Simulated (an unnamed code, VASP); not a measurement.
Ti: VASP beside the unnamed code

The input POSCAR:

```
Ti
1.0
    0.0000000000      1.9285000000      2.1315000000
    1.9285000000      0.0000000000      2.1315000000
    1.9285000000      1.9285000000      0.0000000000
Ti
1
Direct
    0.0000000000      0.0000000000      0.0000000000
```

Contents of INCAR.step1:

```
PREC = Accurate ; ENCUT = 520
ISMEAR = 0 ; SIGMA = 0.15
LREAL = False ; LASPH = True
NELM = 60 ; NBANDS = 12
GGA = PE ; ALGO = Normal
EDIFF = 1E-4 ; LWAVE = True
LCHARG = False
```

Contents of INCAR.step2:

```
PREC = Accurate ; ENCUT = 520
EDIFF = 1E-6 ; ISMEAR = 0
SIGMA = 0.15 ; LREAL = False
LASPH = True ; NELM = 60
ALGO = Normal ; ISIF = 2
LWAVE = False ; LCHARG = False
METAGGA = R2SCAN ; LMIXTAU = True
NBANDS = 12 ; ISTART = 1
```

Contents of KPOINTS:

```
regular mesh
0
Gamma
  20 20 20
```

Input for the unnamed code:

```yaml
crystal:
  lattice:
    - [0.0, 1.9285, 2.1315]
    - [1.9285, 0.0, 2.1315]
    - [1.9285, 1.9285, 0.0]
  atoms:
    - { symbol: Ti, position: [0.0, 0.0, 0.0] }
basis:
  ecutwfc: 500
kpoints:
  mp_grid: { grid: [20, 20, 20] }
hamiltonian:
  xc: r2scan
scf:
  occupations: { method: gaussian, width: 0.15 }
output:
  forces: true
  stress: true
  eigenvalues: true
```

Change from the starting cell: strain -0.050 along x and y, +0.050 along z, atoms carried along.

Alike in both runs: task single point; functional r2SCAN; k mesh 20 × 20 × 20; occupations gaussian, width 0.15 eV; no spin polarisation.

|  | VASP | unnamed code |
| --- | --- | --- |
| version | VASP 6.6.1 | unnamed code |
| potentials or method | VASP PAW PBE potentials, release 64 (Ti_sv) | scalar-relativistic, plane waves, PAW |
| plane-wave cutoff (eV) | 520 | 500 |
| valence electrons in the cell | 12 | 12 |

|  | VASP | unnamed code | unnamed code less VASP |
| --- | --- | --- | --- |
| gap on the k mesh at the Fermi level (eV) | none | none | - |
| pressure (GPa) | 11.9 | 11.4 | -0.45 |
| traceless stress, the component that is largest in VASP (GPa) | -1.64 | -1.59 | +0.054 |

VASP's potentials were made for PBE, not for r2SCAN. A gap of «none» marks a metal or a gap that the smearing closes.

Cost of the runs:

- unnamed code: 14 s of wall time on 1 thread of an Arm Neoverse V1, started by `dft run input.yaml --threads 1 --pin off --max-ram 2560MiB --backend cpu --events-out ev --progress --plain --runs-dir out`.

Each time is that of a single run on a host shared with other jobs, which can slow it. A run may also have computed things that aren't shown. The unnamed code was a development build.
